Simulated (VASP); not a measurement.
# Ag (Fm-3m) in VASP: a series of runs

Runs on Ag. Level: LDA. Tasks: relaxation of cell and atoms, single point.

Program: VASP 6.6.1. These are calculated values, not measurements. Logs are shortened: lines on timing, memory, paths and dates and some standing lists are left out, and cuts for length are marked.

### Step 1. The cell of the first run

The structure is cubic, space group Fm-3m (No. 225). The conventional cell has a = 3.999 Å, b = 3.999 Å, c = 3.999 Å, α = 90.00°, β = 90.00°, γ = 90.00°. Within 3.7 Å of Ag (site symmetry m-3m) lie 12 Ag at 2.83 Å.

### Step 2. Relaxation of cell and atoms, LDA

File INCAR:

```
ALGO = Normal ; EDIFF = 1E-7
EDIFFG = -0.005 ; ENCUT = 500
GGA = CA ; GGA_COMPAT = False
IBRION = 2 ; ISIF = 3
ISMEAR = -1 ; LASPH = True
LCHARG = False ; LREAL = False
LWAVE = False ; NELM = 120
NELMIN = 4 ; NSW = 60
PREC = Accurate ; SIGMA = 0.1
```

File KPOINTS:

```
k-points
0
Gamma
  17 17 17
```

File POSCAR:

```
Ag
1.0
    0.0000000000      1.9996666111      1.9996666111
    1.9996666111      0.0000000000      1.9996666111
    1.9996666111      1.9996666111      0.0000000000
Ag
1
Direct
    0.0000000000      0.0000000000      0.0000000000
```

Potentials or basis: VASP PAW LDA potentials, release 64 (Ag).

Run with:

```bash
> cat potpaw_LDA.64/Ag/POTCAR > POTCAR
> mpirun -np 1 vasp_std > vasp.out
```

OUTCAR:

```text
EDIFF = 1E-7
   EDIFFG = -0.005
   ENCUT = 500
   GGA = CA
   IBRION = 2
   ISIF = 3
   ISMEAR = -1
   LASPH = True
   LREAL = False
   NELM = 120
   NELMIN = 4
   NSW = 60
   PREC = Accurate

 ion  position               nearest neighbor table
   1  0.000  0.000  0.000-

  LATTYP: Found a face centered cubic cell.
 ALAT       =     3.9993332222

  Lattice vectors:

 A1 = (   0.0000000000,   1.9996666111,   1.9996666111)
 A2 = (   1.9996666111,   0.0000000000,   1.9996666111)
 A3 = (   1.9996666111,   1.9996666111,   0.0000000000)

Analysis of symmetry for initial positions (statically):
=====================================================================
 Subroutine PRICEL returns:
 Original cell was already a primitive cell.

 Routine SETGRP: Setting up the symmetry group for a
 face centered cubic supercell.

 Subroutine GETGRP returns: Found 48 space group operations
 (whereof 48 operations were pure point group operations)
 out of a pool of 48 trial point group operations.

The static configuration has the point symmetry O_h .

Analysis of symmetry for dynamics (positions and initial velocities):
=====================================================================
 Subroutine PRICEL returns:
 Original cell was already a primitive cell.

 Routine SETGRP: Setting up the symmetry group for a
 face centered cubic supercell.

 Subroutine GETGRP returns: Found 48 space group operations
 (whereof 48 operations were pure point group operations)
 out of a pool of 48 trial point group operations.

The dynamic configuration has the point symmetry O_h .

 Subroutine INISYM returns: Found 48 space group operations
 (whereof 48 operations are pure point group operations),
 and found     1 'primitive' translations

----------------------------------------------------------------------------------------

                                     Primitive cell

  volume of cell :      15.9920

  direct lattice vectors                    reciprocal lattice vectors
     0.000000000  1.999666611  1.999666611    -0.250041681  0.250041681  0.250041681
     1.999666611  0.000000000  1.999666611     0.250041681 -0.250041681  0.250041681
     1.999666611  1.999666611  0.000000000     0.250041681  0.250041681 -0.250041681

  length of vectors
     2.827955642  2.827955642  2.827955642     0.433084895  0.433084895  0.433084895

  position of ions in fractional coordinates (direct lattice)
     0.000000000  0.000000000  0.000000000

  ion indices of the primitive-cell ions
   primitive index   ion index
                 1           1

----------------------------------------------------------------------------------------

 KPOINTS: k-points

Automatic generation of k-mesh.
 Grid dimensions read from file:
 generate k-points for:   17   17   17

 Generating k-lattice:

  Cartesian coordinates                     Fractional coordinates (reciprocal lattice)
    -0.014708334  0.014708334  0.014708334     0.058823529  0.000000000  0.000000000
     0.014708334 -0.014708334  0.014708334     0.000000000  0.058823529  0.000000000
     0.014708334  0.014708334 -0.014708334     0.000000000  0.000000000  0.058823529

  Length of vectors
     0.025475582  0.025475582  0.025475582

  Shift w.r.t. Gamma in fractional coordinates (k-lattice)
     0.000000000  0.000000000  0.000000000

 Subroutine IBZKPT returns following result:
 ===========================================

 Found    165 irreducible k-points:

 Following reciprocal coordinates:
            Coordinates               Weight
  0.000000  0.000000  0.000000      1.000000
  0.058824  0.000000  0.000000      8.000000
  0.117647  0.000000  0.000000      8.000000
  0.176471  0.000000  0.000000      8.000000
  0.235294  0.000000  0.000000      8.000000
  0.294118  0.000000  0.000000      8.000000
[... 16 lines left out ...]
 -0.176471  0.058824  0.000000     24.000000
 -0.117647  0.058824  0.000000     24.000000
 [... further k-points ...]
   k-points           NKPTS =    165   k-points in BZ     NKDIM =    165   number of bands    NBANDS=      9
   number of dos      NEDOS =    301   number of ions     NIONS =      1
   total plane-waves  NPLWV =  13824
   dimension x,y,z NGX =    24 NGY =   24 NGZ =   24
   dimension x,y,z NGXF=    48 NGYF=   48 NGZF=   48
   ions per type =               1
   NGX,Y,Z   is equivalent  to a cutoff of  14.11, 14.11, 14.11 a.u.
   NGXF,Y,Z  is equivalent  to a cutoff of  28.22, 28.22, 28.22 a.u.
 SYSTEM =  unknown system
   PREC   = accura    normal or accurate (medium, high low for compatibility)
   ISTART =      0    job   : 0-new  1-cont  2-samecut
   ICHARG =      2    charge: 1-file 2-atom 10-const
   ISPIN  =      1    spin polarized calculation?
   LNONCOLLINEAR =      F non collinear calculations
   LSORBIT =      F    spin-orbit coupling
   LASPH  =      T    aspherical Exc in radial PAW
   ENCUT  =  500.0 eV  36.75 Ry    6.06 a.u.   5.16  5.16  5.16*2*pi/ulx,y,z
   NELM   =    120;   NELMIN=  4; NELMDL= -5     # of ELM steps
   EDIFF  = 0.1E-06   stopping-criterion for ELM
   LREAL  =      F    real-space projection
   EDIFFG = -.5E-02   stopping-criterion for IOM
   NSW    =     60    number of steps for IOM
   IBRION =      2    ionic relax: 0-MD 1-quasi-New 2-CG
   NFREE  =      1    steps in history (QN), initial steepest desc. (CG)
   ISIF   =      3    stress and relaxation
   ISYM   =      2    0-nonsym 1-usesym 2-fastsym
   POTIM  = 0.5000    time-step for ionic-motion
   TEBEG  =    0.0;   TEEND  =   0.0 temperature during run
   PSTRESS=    0.0 pullay stress
   NELECT =      11.0000    total number of electrons
   NUPDOWN=      -1.0000    fix difference up-down
   EMIN   =  10.00;   EMAX   =-10.00  energy-range for DOS
   EFERMI =   0.00;   METHOD = LEGACY
   ISMEAR =    -1;   SIGMA  =   0.10  broadening in eV -4-tet -1-fermi 0-gaus
   EFERMI_NEDOS =   21; number of points for ismear=-14 and -15
   IALGO  =     38    algorithm
   IMIX   =      4    mixing-type and parameters
     AMIX     =   0.40;   BMIX     =  1.00
     AMIX_MAG =   1.60;   BMIX_MAG =  1.00
  volume/ion in A,a.u.               =      15.99       107.92
  Fermi-wavevector in a.u.,A,eV,Ry     =   1.445123  2.730886 28.414140  2.088380
  Thomas-Fermi vector in A             =   2.563340
   LORBIT       =      0    0 simple, 1 ext, 2 COOP (PROOUT), +10 PAW based schemes
   GGA     = CA    functional components
   LHFCALC =     F    Hartree Fock is set to
   AEXX    =    0.0000 exact exchange contribution
   IVDW    =     0    specifies the selected vdW correction
   LEPSILON=     F    determine dielectric tensor
   LRPA    =     F    only Hartree local field effects (RPA)
 conjugate gradient relaxation of ions
 non-spin polarized calculation
  energy-cutoff  :      500.00
  volume of cell :       15.99
 maximum number of plane-waves:       419
 NGX is ok and might be reduce to    24

--------------------------------------- Ionic step        1  -------------------------------------------

 number of electron      11.0000002 magnetization

 Free energy of the ion-electron system (eV)
  ---------------------------------------------------
  ext. energy  EPLUGINS =         0.00000000
  ---------------------------------------------------
  free energy    TOTEN  =        -3.78458518 eV

  energy without entropy =       -3.77429306  energy(sigma->0) =       -3.77943912

------------------------ aborting loop because EDIFF is reached ----------------------------------------

  FORCE on cell =-STRESS in cart. coord.  units (eV):
  Direction    XX          YY          ZZ          XY          YZ          ZX
  --------------------------------------------------------------------------------------
  -------------------------------------------------------------------------------------
  Total        0.0308406      0.0308406      0.0308406      0.0000000     -0.0000000      0.0000000
  in kB        3.0898064      3.0898064      3.0898064      0.0000000     -0.0000000      0.0000000
  external PRESSURE =       3.0898064 kB  Pullay stress =       0.0000000 kB

 VOLUME and BASIS-vectors are now :
 -----------------------------------------------------------------------------
  energy-cutoff  :      500.00
  volume of cell :       15.99
      direct lattice vectors                 reciprocal lattice vectors
     0.000000000  1.999666611  1.999666611    -0.250041681  0.250041681  0.250041681
     1.999666611  0.000000000  1.999666611     0.250041681 -0.250041681  0.250041681
     1.999666611  1.999666611  0.000000000     0.250041681  0.250041681 -0.250041681
[... 36 lines left out ...]
 POSITION                                       TOTAL-FORCE (eV/Angst)
 -----------------------------------------------------------------------------------
      4.00528      2.00264      2.00264         0.000000      0.000000     -0.000000
 -----------------------------------------------------------------------------------
    total drift:                                0.000000      0.000000      0.000000

  FREE ENERGIE OF THE ION-ELECTRON SYSTEM (eV)
  ---------------------------------------------------
  free  energy   TOTEN  =        -3.7845876063 eV

  energy  without entropy=       -3.7742395658  energy(sigma->0) =       -3.77941359

--------------------------------------- Ionic step        3  -------------------------------------------

 number of electron      11.0000002 magnetization

 Free energy of the ion-electron system (eV)
  ---------------------------------------------------
  ext. energy  EPLUGINS =         0.00000000
  ---------------------------------------------------
  free energy    TOTEN  =        -3.78462046 eV

  energy without entropy =       -3.77430018  energy(sigma->0) =       -3.77946032

 E-fermi :   9.1406     XC(G=0): -12.9515

 val. band max:        9.1011261780   @ k =  -0.4118   0.1176   0.0000
 cond. band min:       9.1525798884   @ k =  -0.2941   0.2353   0.0000
 fundamental gap:      0.0514537105
 Fermi energy:         9.1406051932

 k-point     1 :       0.0000    0.0000    0.0000
  band No.  band energies     occupation
      1       0.7529      2.00000
      2       4.0354      2.00000
      3       4.0354      2.00000
      4       4.0354      2.00000
      5       5.2108      2.00000
      6       5.2108      2.00000
      7      25.1838      0.00000
      8      29.0587      0.00000
      9      29.0587      0.00000

 k-point     2 :       0.0588    0.0000    0.0000
  band No.  band energies     occupation
      1       0.8670      2.00000
      2       4.0062      2.00000
      3       4.0691      2.00000
      4       4.0691      2.00000
      5       5.1972      2.00000
      6       5.1972      2.00000
      7      25.2345      0.00000
      8      28.1542      0.00000
      9      29.1293      0.00000
[... 253 lines left out ...]
 k-point    24 :      -0.1176    0.0588    0.0000
  band No.  band energies     occupation
      1       1.4386      2.00000
      2       3.8628      2.00000
      3       4.2148      2.00000
      4       4.2447      2.00000
      5       5.0581      2.00000
      6       5.2734      2.00000
      7      24.7769      0.00000
      8      26.0232      0.00000
      9      28.4310      0.00000

 [... further k-points ...]

------------------------ aborting loop because EDIFF is reached ----------------------------------------

  FORCE on cell =-STRESS in cart. coord.  units (eV):
  Direction    XX          YY          ZZ          XY          YZ          ZX
  --------------------------------------------------------------------------------------
  -------------------------------------------------------------------------------------
  Total       -0.0010646     -0.0010646     -0.0010646      0.0000000      0.0000000     -0.0000000
  in kB       -0.1064210     -0.1064210     -0.1064210      0.0000000      0.0000000     -0.0000000
  external PRESSURE =      -0.1064210 kB  Pullay stress =       0.0000000 kB

 VOLUME and BASIS-vectors are now :
 -----------------------------------------------------------------------------
  energy-cutoff  :      500.00
  volume of cell :       16.03
      direct lattice vectors                 reciprocal lattice vectors
     0.000000000  2.001153056  2.001153056    -0.249855951  0.249855951  0.249855951
     2.001153056 -0.000000000  2.001153056     0.249855951 -0.249855951  0.249855951
     2.001153056  2.001153056  0.000000000     0.249855951  0.249855951 -0.249855951

 POSITION                                       TOTAL-FORCE (eV/Angst)
 -----------------------------------------------------------------------------------
      0.00000      0.00000      0.00000         0.000000      0.000000      0.000000
 -----------------------------------------------------------------------------------
    total drift:                                0.000000      0.000000     -0.000000

  FREE ENERGIE OF THE ION-ELECTRON SYSTEM (eV)
  ---------------------------------------------------
  free  energy   TOTEN  =        -3.7846204612 eV

  energy  without entropy=       -3.7743001827  energy(sigma->0) =       -3.77946032

 reached required accuracy - stopping structural energy minimisation
```

Run time: 24 s. Hardware: 1 thread of Intel Xeon 8481C, shared host; peak memory 0.15 GiB.

What came out:

```
Free energy                           : -3.7846 eV
Relaxed volume                        : 16.03 Å³/atom
Relaxed cell                          : a = 2.830 Å, b = 2.830 Å, c = 2.830 Å, α = 60.00°, β = 60.00°, γ = 60.00°
Space group after relaxing (to 0.1 Å) : Fm-3m (No. 225)
Energy gained by relaxing             : 0.0 meV/atom
Ionic steps                           : 3
Pressure after relaxing               : 0.0 GPa
Band gap on the k mesh                : zero (an odd number of electrons rules out a gap without spin polarisation)
```

Final structure:
```
Ag
1.0
     0.00000    2.00115    2.00115
     2.00115    0.00000    2.00115
     2.00115    2.00115    0.00000
Ag
1
Direct
  0.00000 0.00000 0.00000
```

### Step 3. Single point, LDA

File INCAR:

```
SYSTEM = Ag
PREC     = Accurate       ! precision mode
ENCUT    = 500            ! plane-wave cutoff, eV
EDIFF    = 1E-6           ! SCF threshold, eV
ISMEAR   = -1             ! smearing method
SIGMA    = 0.1            ! smearing width, eV
LREAL    = .FALSE.        ! projectors in reciprocal space
LASPH    = .TRUE.         ! aspherical terms in the spheres
NELM     = 120            ! most SCF steps
ALGO     = Normal         ! electronic algorithm
ISIF     = 2              ! what is computed and relaxed
LWAVE    = .FALSE.        ! write WAVECAR
LCHARG   = .FALSE.        ! write CHGCAR
NBANDS   = 12             ! bands
GGA_COMPAT= .FALSE.
```

File KPOINTS:

```
regular mesh
0
G
  17 17 17
  0 0 0
```

File POSCAR:

```
Ag
1.0
    0.0000000000      2.0002090785      2.0002090785
    2.0002090785      0.0000000000      2.0002090785
    2.0002090785      2.0002090785      0.0000000000
Ag
1
Direct
    0.0000000000      0.0000000000      0.0000000000
```

Potentials or basis: VASP PAW LDA potentials, release 64 (Ag).

Run with:

```bash
> cat potpaw_LDA.64/Ag/POTCAR > POTCAR
> mpirun -np 1 vasp_std > vasp.out
```

It took 19 s on 1 thread of Intel Xeon 8481C, shared host; peak memory 0.15 GiB.

Results (log left out):

```yaml
Free_energy: -3.7846 eV
Pressure: 0.2 GPa
Band_gap_on_the_k_mesh: zero (an odd number of electrons rules out a gap without spin polarisation)
```

Levels at points of the mesh, in eV from the Fermi level:
```
           k point  band 2  band 3  band 4  band 5  band 6  band 7  band 8  band 9  band 10  band 11
(0.00, 0.00, 0.00)   -5.11   -5.11   -5.11   -3.93   -3.93   16.04   19.93   19.93    19.93    25.11
```

The gap in the log of VASP goes by the Fermi energy; the results here count the filled bands.